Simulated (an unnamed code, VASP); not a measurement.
**Two plane-wave programs on SiNi**

File INCAR:

```
PREC     = Accurate       # precision mode
ENCUT    = 520            # plane-wave cutoff, eV
EDIFF    = 1E-6           # SCF threshold, eV
ISMEAR   = 0              # smearing method
SIGMA    = 0.15           # smearing width, eV
LREAL    = Auto         
LASPH    = True           # aspherical terms in the spheres
NELM     = 80             # most SCF steps
ALGO     = Normal         # electronic algorithm
ISIF     = 2              # what is computed and relaxed
LWAVE    = False          # write WAVECAR
LCHARG   = False          # write CHGCAR
GGA      = PS             # functional
NBANDS   = 70             # bands
LUSENCCL = False
```

KPOINTS

```
regular mesh
0
Gamma
  9 9 5
```

Contents of POSCAR:

```
SiNi
1.0
    0.0000000000     -4.4679769961      0.0000000000
    0.0000000000      0.0000000000     -4.4679769961
    8.9359539923     -0.8935953992      0.0000000000
Si Ni
8 8
Direct
    0.1188890184      0.1535354713      0.1732322644
    0.0188890184      0.1535354713      0.6732322644
    0.8311109816      0.6535354713      0.0767677356
    0.7311109816      0.6535354713      0.5767677356
    0.1618180758      0.8464645287      0.9232322644
    0.2618180758      0.8464645287      0.4232322644
    0.4881819242      0.3464645287      0.8267677356
    0.5881819242      0.3464645287      0.3267677356
    0.6861104624      0.8510095113      0.8244952443
    0.7861104624      0.8510095113      0.3244952443
   -0.0361104624      0.3510095113      0.9255047557
    0.0638895376      0.3510095113      0.4255047557
    0.6340914398      0.1489904887      0.0744952443
    0.5340914398      0.1489904887      0.5744952443
    0.3159085602      0.6489904887      0.1755047557
    0.2159085602      0.6489904887      0.6755047557
```

Input for the unnamed code:

```yaml
crystal:
  lattice:
    - [0.0, -4.4679769961, 0.0]
    - [0.0, 0.0, -4.4679769961]
    - [8.9359539923, -0.8935953992, 0.0]
  atoms:
    - { symbol: Si, position: [0.1188890184, 0.1535354713, 0.1732322644] }
    - { symbol: Si, position: [0.0188890184, 0.1535354713, 0.6732322644] }
    - { symbol: Si, position: [0.8311109816, 0.6535354713, 0.0767677356] }
    - { symbol: Si, position: [0.7311109816, 0.6535354713, 0.5767677356] }
    - { symbol: Si, position: [0.1618180758, 0.8464645287, 0.9232322644] }
    - { symbol: Si, position: [0.2618180758, 0.8464645287, 0.4232322644] }
    - { symbol: Si, position: [0.4881819242, 0.3464645287, 0.8267677356] }
    - { symbol: Si, position: [0.5881819242, 0.3464645287, 0.3267677356] }
    - { symbol: Ni, position: [0.6861104624, 0.8510095113, 0.8244952443] }
    - { symbol: Ni, position: [0.7861104624, 0.8510095113, 0.3244952443] }
    - { symbol: Ni, position: [-0.0361104624, 0.3510095113, 0.9255047557] }
    - { symbol: Ni, position: [0.0638895376, 0.3510095113, 0.4255047557] }
    - { symbol: Ni, position: [0.6340914398, 0.1489904887, 0.0744952443] }
    - { symbol: Ni, position: [0.5340914398, 0.1489904887, 0.5744952443] }
    - { symbol: Ni, position: [0.3159085602, 0.6489904887, 0.1755047557] }
    - { symbol: Ni, position: [0.2159085602, 0.6489904887, 0.6755047557] }
basis:
  ecutwfc: 420
kpoints:
  mp_grid: { grid: [9, 9, 5] }
hamiltonian:
  xc: pbesol
scf:
  occupations: { method: gaussian, width: 0.15 }
output:
  forces: true
  stress: true
  eigenvalues: true
```

Alike in both runs: task single point; functional PBEsol; k mesh 9 × 9 × 5; occupations gaussian, width 0.15 eV; no spin polarisation.

|  | VASP | unnamed code |
| --- | --- | --- |
| version | VASP 6.6.1 | unnamed code |
| potentials or method | VASP PAW PBE potentials, release 64 (Si, Ni) | scalar-relativistic, plane waves, PAW |
| plane-wave cutoff (eV) | 520 | 420 |
| valence electrons in the cell | 112 | 176 |

The unnamed code gave:

| Quantity | Value |
| --- | --- |
| gap on the k mesh at the Fermi level (eV) | none |
| pressure (GPa) | 6.2 |
| traceless stress, the component that is largest in VASP (GPa) | 8.00 |
| rms of the force components (eV/Å) | 1.552 |

What did VASP give for the same quantities?

gap on the k mesh at the Fermi level (eV): none; pressure (GPa): 6.5; traceless stress, the component that is largest in VASP (GPa): 8.02; rms of the force components (eV/Å): 1.558.

VASP's potentials were made for PBE, not for PBEsol. Atom by atom the forces differ by 0.019 eV/Å (rms over components). A gap of «none» marks a metal or a gap that the smearing closes. VASP's potentials hold 112 valence electrons a cell and the unnamed code's 176, so a difference there can come from the potentials and not from the codes.

Cost of the runs:

|  | unnamed code | VASP |
| --- | --- | --- |
| wall time | 81 s | not given |
| run on | 2 threads | 1 MPI rank |
| processor | AMD EPYC 9R45 (Zen 5) | Intel Xeon Platinum 8481C (Sapphire Rapids) |
| GPUs | none | 1 NVIDIA H100 GPU |
| launch command | `dft run input.yaml --threads 2 --pin off --max-ram 5120MiB --backend cpu --events-out ev --progress --plain --runs-dir out` | `mpirun -np 1 vasp_std > vasp.out` |

Each run was timed once on a shared host, so it is rough. A run may also have computed things that aren't shown. The unnamed code was a development build.
